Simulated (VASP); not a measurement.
# Ir (I4/mmm) in VASP: a series of runs

The runs below take Ir through single point, with PBEsol.

Program: VASP 6.6.1. These are calculated values, not measurements. Logs are shortened: lines on timing, memory, paths and dates and some standing lists are left out, and cuts for length are marked.

## (1) The cell of the first run

It takes space group I4/mmm (No. 139, tetragonal). Conventional cell: a = 2.715 Å, b = 2.715 Å, c = 3.916 Å, α = 90.00°, β = 90.00°, γ = 90.00°. Ir (site symmetry 4/mmm) has 12 Ir at 2.71 to 2.74 Å within 3.6 Å.

## (2) Single point, PBEsol (zz strain of +2 %)

INCAR reads:

```
SYSTEM = Ir
PREC = Accurate ; ENCUT = 500
EDIFF = 1E-6 ; ISMEAR = -1
SIGMA = 0.05 ; LREAL = .False.
LASPH = .True. ; NELM = 120
ALGO = Normal ; ISIF = 2
LWAVE = .False. ; LCHARG = .False.
GGA = PS ; NBANDS = 10
GGA_COMPAT = .False.
```

KPOINTS reads:

```
regular mesh
0
Gamma
  18 18 18
  0 0 0
```

POSCAR reads:

```
Ir
1.0
    0.0000000000      1.9197000000      1.9580940000
    1.9197000000      0.0000000000      1.9580940000
    1.9197000000      1.9197000000      0.0000000000
Ir
1
Direct
    0.0000000000      0.0000000000      0.0000000000
```

Potentials or basis: VASP PAW PBE potentials, release 64 (Ir).

On the command line:

```sh
$ cat potpaw_PBE.64/Ir/POTCAR > POTCAR
$ mpirun -np 1 vasp_std > vasp.out
```

OUTCAR:

```text
SYSTEM = Ir
   PREC = Accurate
   ENCUT = 500
   EDIFF = 1E-6
   ISMEAR = -1
   LREAL = .False.
   LASPH = .True.
   NELM = 120
   ISIF = 2
   GGA = PS

 ion  position               nearest neighbor table
   1  0.000  0.000  0.000-

  LATTYP: Found a body centered tetragonal cell.
 ALAT       =     2.7148657757
 C/A-ratio  =     1.4424978336

  Lattice vectors:

 A1 = (  -1.9197000000,   0.0000000000,   1.9580940000)
 A2 = (   1.9197000000,   0.0000000000,   1.9580940000)
 A3 = (   0.0000000000,   1.9197000000,  -1.9580940000)

Analysis of symmetry for initial positions (statically):
=====================================================================
 Subroutine PRICEL returns:
 Original cell was already a primitive cell.

 Routine SETGRP: Setting up the symmetry group for a
 body centered tetragonal supercell.

 Subroutine GETGRP returns: Found 16 space group operations
 (whereof 16 operations were pure point group operations)
 out of a pool of 16 trial point group operations.

The static configuration has the point symmetry D_4h.

Analysis of symmetry for dynamics (positions and initial velocities):
=====================================================================
 Subroutine PRICEL returns:
 Original cell was already a primitive cell.

 Routine SETGRP: Setting up the symmetry group for a
 body centered tetragonal supercell.

 Subroutine GETGRP returns: Found 16 space group operations
 (whereof 16 operations were pure point group operations)
 out of a pool of 16 trial point group operations.

The dynamic configuration has the point symmetry D_4h.

 Subroutine INISYM returns: Found 16 space group operations
 (whereof 16 operations are pure point group operations),
 and found     1 'primitive' translations

----------------------------------------------------------------------------------------

                                     Primitive cell

  volume of cell :      14.4321

  direct lattice vectors                    reciprocal lattice vectors
     0.000000000  1.919700000  1.958094000    -0.260457363  0.260457363  0.255350356
     1.919700000  0.000000000  1.958094000     0.260457363 -0.260457363  0.255350356
     1.919700000  1.919700000  0.000000000     0.260457363  0.260457363 -0.255350356

  length of vectors
     2.742148829  2.742148829  2.714865776     0.448196252  0.448196252  0.448196252

  position of ions in fractional coordinates (direct lattice)
     0.000000000  0.000000000  0.000000000
[... 79 lines left out ...]
   NSW    =      0    number of steps for IOM
   IBRION =     -1    ionic relax: 0-MD 1-quasi-New 2-CG
   NFREE  =      0    steps in history (QN), initial steepest desc. (CG)
   ISIF   =      2    stress and relaxation
   ISYM   =      2    0-nonsym 1-usesym 2-fastsym
   POTIM  = 0.5000    time-step for ionic-motion
   TEBEG  =    0.0;   TEEND  =   0.0 temperature during run
   PSTRESS=    0.0 pullay stress
   NELECT =       9.0000    total number of electrons
   NUPDOWN=      -1.0000    fix difference up-down
   EMIN   =  10.00;   EMAX   =-10.00  energy-range for DOS
   EFERMI =   0.00;   METHOD = LEGACY
   ISMEAR =    -1;   SIGMA  =   0.05  broadening in eV -4-tet -1-fermi 0-gaus
   EFERMI_NEDOS =   21; number of points for ismear=-14 and -15
   IALGO  =     38    algorithm
   IMIX   =      4    mixing-type and parameters
     AMIX     =   0.40;   BMIX     =  1.00
     AMIX_MAG =   1.60;   BMIX_MAG =  1.00
  volume/ion in A,a.u.               =      14.43        97.39
  Fermi-wavevector in a.u.,A,eV,Ry     =   1.398660  2.643085 26.616406  1.956251
  Thomas-Fermi vector in A             =   2.521796
   LORBIT       =      0    0 simple, 1 ext, 2 COOP (PROOUT), +10 PAW based schemes
   GGA     = PS    functional components
   LHFCALC =     F    Hartree Fock is set to
   AEXX    =    0.0000 exact exchange contribution
   IVDW    =     0    specifies the selected vdW correction
   LEPSILON=     F    determine dielectric tensor
   LRPA    =     F    only Hartree local field effects (RPA)
 non-spin polarized calculation
  energy-cutoff  :      500.00
  volume of cell :       14.43
 maximum number of plane-waves:       378
   NGX =  9   NGY =  9   NGZ =  9

 number of electron       9.0000000 magnetization

 Free energy of the ion-electron system (eV)
  ---------------------------------------------------
  ext. energy  EPLUGINS =         0.00000000
  ---------------------------------------------------
  free energy    TOTEN  =        -9.81081626 eV

  energy without entropy =       -9.80225742  energy(sigma->0) =       -9.80653684

 E-fermi :   9.9303     XC(G=0): -13.9846

 val. band max:        9.9296786873   @ k =  -0.2222   0.1111   0.0556
 cond. band min:       9.9355604137   @ k =  -0.3889   0.3333   0.2222
 fundamental gap:      0.0058817264
 Fermi energy:         9.9302866269

 k-point     1 :       0.0000    0.0000    0.0000
  band No.  band energies     occupation
      1      -1.0732      2.00000
      2       5.9487      2.00000
      3       6.2046      2.00000
      4       6.2046      2.00000
      5       8.5741      2.00000
      6       8.9157      2.00000
      7      24.2655      0.00000
      8      29.3123      0.00000
      9      29.9180      0.00000
     10      29.9180      0.00000
[... 287 lines left out ...]
 k-point    24 :      -0.2222    0.0556    0.0000
  band No.  band energies     occupation
      1       1.1226      2.00000
      2       5.4628      2.00000
      3       6.4511      2.00000
      4       6.7713      2.00000
      5       8.5292      2.00000
      6       9.2463      2.00000
      7      23.8904      0.00000
      8      26.7367      0.00000
      9      31.4795      0.00000
     10      33.1256      0.00000

 [... further k-points ...]

------------------------ aborting loop because EDIFF is reached ----------------------------------------

  FORCE on cell =-STRESS in cart. coord.  units (eV):
  Direction    XX          YY          ZZ          XY          YZ          ZX
  --------------------------------------------------------------------------------------
  -------------------------------------------------------------------------------------
  Total       -0.5737646     -0.5737646     -1.2413136      0.0000000     -0.0000000     -0.0000000
  in kB      -63.6962850    -63.6962850   -137.8039981      0.0000000     -0.0000000     -0.0000000
  external PRESSURE =     -88.3988560 kB  Pullay stress =       0.0000000 kB

 VOLUME and BASIS-vectors are now :
 -----------------------------------------------------------------------------
  energy-cutoff  :      500.00
  volume of cell :       14.43
      direct lattice vectors                 reciprocal lattice vectors
     0.000000000  1.919700000  1.958094000    -0.260457363  0.260457363  0.255350356
     1.919700000  0.000000000  1.958094000     0.260457363 -0.260457363  0.255350356
     1.919700000  1.919700000  0.000000000     0.260457363  0.260457363 -0.255350356

 POSITION                                       TOTAL-FORCE (eV/Angst)
 -----------------------------------------------------------------------------------
      0.00000      0.00000      0.00000        -0.000000      0.000000      0.000000
 -----------------------------------------------------------------------------------
    total drift:                                0.000000      0.000000     -0.000000

  FREE ENERGIE OF THE ION-ELECTRON SYSTEM (eV)
  ---------------------------------------------------
  free  energy   TOTEN  =        -9.8108162645 eV

  energy  without entropy=       -9.8022574191  energy(sigma->0) =       -9.80653684
```

stdout:

```text
POSCAR found type information on POSCAR Ir
 POSCAR found :  1 types and       1 ions
 scaLAPACK will be used
 -----------------------------------------------------------------------------
|                                                                             |
|                                                                             |
|     You enforced a specific xc type in the INCAR file but a different       |
|     I HOPE YOU KNOW WHAT YOU ARE DOING!                                     |
|                                                                             |
 -----------------------------------------------------------------------------

 LDA part: xc-table for (Slater+PW92), standard interpolation
 POSCAR, INCAR and KPOINTS ok, starting setup
 FFT: planning ... GRIDC
 FFT: planning ... GRID_SOFT
 FFT: planning ... GRID
 WAVECAR not read
 entering main loop
```

It took 62 s on 1 thread of Intel Xeon 8481C, shared host; peak memory 0.19 GiB.

What came out:

| Item | Value |
| --- | --- |
| Free energy | -9.8108 eV |
| Pressure | -8.8 GPa |
| Band gap on the k mesh | zero (an odd number of electrons rules out a gap without spin polarisation) |

Stress tensor (GPa, compression positive):
```
 -6.37   0.00   0.00
  0.00  -6.37   0.00
  0.00   0.00 -13.78
```

Caveat: the cell differs from its parent crystal (zz strain of +2 %); the stress differs along the axes, from -14 to -6 GPa; the PAW data sets were made with another functional, which shifts forces and pressure a little; spin-orbit coupling is left out, which moves the levels of the heavy elements.

## (3) Single point, PBEsol (equal xx and yy strain of +2 %)

INCAR reads:

```
SYSTEM = Ir
  ALGO = Normal
  EDIFF = 1E-6
  ENCUT = 500
  GGA = PS
  GGA_COMPAT = .FALSE.
  ISIF = 2
  ISMEAR = -1
  LASPH = .TRUE.
  LCHARG = .FALSE.
  LREAL = .FALSE.
  LWAVE = .FALSE.
  NBANDS = 10
  NELM = 120
  PREC = Accurate
  SIGMA = 0.05
```

KPOINTS reads:

```
k-points
0
G
  18 18 18
  0 0 0
```

POSCAR reads:

```
Ir
1.0
    0.0000000000      1.9580940000      1.9197000000
    1.9580940000      0.0000000000      1.9197000000
    1.9580940000      1.9580940000      0.0000000000
Ir
1
Direct
    0.0000000000      0.0000000000      0.0000000000
```

Potentials or basis: VASP PAW PBE potentials, release 64 (Ir).

On the command line:

```sh
$ cat potpaw_PBE.64/Ir/POTCAR > POTCAR
$ mpirun -np 1 vasp_std > vasp.out
```

OUTCAR:

```text
SYSTEM = Ir
   EDIFF = 1E-6
   ENCUT = 500
   GGA = PS
   ISIF = 2
   ISMEAR = -1
   LASPH = .TRUE.
   LREAL = .FALSE.
   NELM = 120
   PREC = Accurate

 ion  position               nearest neighbor table
   1  0.000  0.000  0.000-

  LATTYP: Found a body centered tetragonal cell.
 ALAT       =     2.7691630912
 C/A-ratio  =     1.3864838847

  Lattice vectors:

 A1 = (   0.0000000000,  -1.9580940000,  -1.9197000000)
 A2 = (   0.0000000000,   1.9580940000,  -1.9197000000)
 A3 = (   1.9580940000,   0.0000000000,   1.9197000000)

Analysis of symmetry for initial positions (statically):
=====================================================================
 Subroutine PRICEL returns:
 Original cell was already a primitive cell.

 Routine SETGRP: Setting up the symmetry group for a
 body centered tetragonal supercell.

 Subroutine GETGRP returns: Found 16 space group operations
 (whereof 16 operations were pure point group operations)
 out of a pool of 16 trial point group operations.

The static configuration has the point symmetry D_4h.

Analysis of symmetry for dynamics (positions and initial velocities):
[... 166 lines left out ...]
      2       5.8172      2.00000
      3       5.8172      2.00000
      4       6.0590      2.00000
      5       8.2810      2.00000
      6       8.6022      2.00000
      7      23.9645      0.00000
      8      29.0976      0.00000
      9      29.0976      0.00000
     10      29.6988      0.00000
[... 287 lines left out ...]
 k-point    24 :      -0.2222    0.0556    0.0000
  band No.  band energies     occupation
      1       0.9439      2.00000
      2       5.2550      2.00000
      3       6.3120      2.00000
      4       6.4429      2.00000
      5       8.1172      2.00000
      6       9.0291      1.99997
      7      23.5665      0.00000
      8      26.3220      0.00000
      9      31.3345      0.00000
     10      32.2643      0.00000

 [... further k-points ...]

------------------------ aborting loop because EDIFF is reached ----------------------------------------

  FORCE on cell =-STRESS in cart. coord.  units (eV):
  Direction    XX          YY          ZZ          XY          YZ          ZX
  --------------------------------------------------------------------------------------
  -------------------------------------------------------------------------------------
  Total       -1.6134647     -1.6134647     -0.9883221      0.0000000      0.0000000      0.0000000
  in kB     -175.6061120   -175.6061120   -107.5668970      0.0000000      0.0000000      0.0000000
  external PRESSURE =    -152.9263736 kB  Pullay stress =       0.0000000 kB

 VOLUME and BASIS-vectors are now :
 -----------------------------------------------------------------------------
  energy-cutoff  :      500.00
  volume of cell :       14.72
      direct lattice vectors                 reciprocal lattice vectors
     0.000000000  1.958094000  1.919700000    -0.255350356  0.255350356  0.260457363
     1.958094000  0.000000000  1.919700000     0.255350356 -0.255350356  0.260457363
     1.958094000  1.958094000  0.000000000     0.255350356  0.255350356 -0.260457363

 POSITION                                       TOTAL-FORCE (eV/Angst)
 -----------------------------------------------------------------------------------
      0.00000      0.00000      0.00000        -0.000000     -0.000000      0.000000
 -----------------------------------------------------------------------------------
    total drift:                                0.000000      0.000000      0.000000

  FREE ENERGIE OF THE ION-ELECTRON SYSTEM (eV)
  ---------------------------------------------------
  free  energy   TOTEN  =        -9.7892134687 eV

  energy  without entropy=       -9.7804011465  energy(sigma->0) =       -9.78480731
```

stdout:

```text
POSCAR found type information on POSCAR Ir
 POSCAR found :  1 types and       1 ions
 scaLAPACK will be used
 -----------------------------------------------------------------------------
|                                                                             |
|                                                                             |
|     You enforced a specific xc type in the INCAR file but a different       |
|     I HOPE YOU KNOW WHAT YOU ARE DOING!                                     |
|                                                                             |
 -----------------------------------------------------------------------------

 LDA part: xc-table for (Slater+PW92), standard interpolation
 POSCAR, INCAR and KPOINTS ok, starting setup
 FFT: planning ... GRIDC
 FFT: planning ... GRID_SOFT
 FFT: planning ... GRID
 WAVECAR not read
 entering main loop
```

Run time: 47 s. Hardware: 1 thread of Intel Xeon 8481C, shared host; peak memory 0.18 GiB.

What came out:

- Free energy: -9.7892 eV
- Pressure: -15.3 GPa
- Band gap on the k mesh: zero (an odd number of electrons rules out a gap without spin polarisation)

Stress tensor (GPa, compression positive):
```
-17.56   0.00   0.00
  0.00 -17.56   0.00
  0.00   0.00 -10.76
```

Caveat: the cell differs from its parent crystal (equal xx and yy strain of +2 %); the stress differs along the axes, from -18 to -11 GPa; the PAW data sets were made with another functional, which shifts forces and pressure a little; spin-orbit coupling is left out, which moves the levels of the heavy elements.
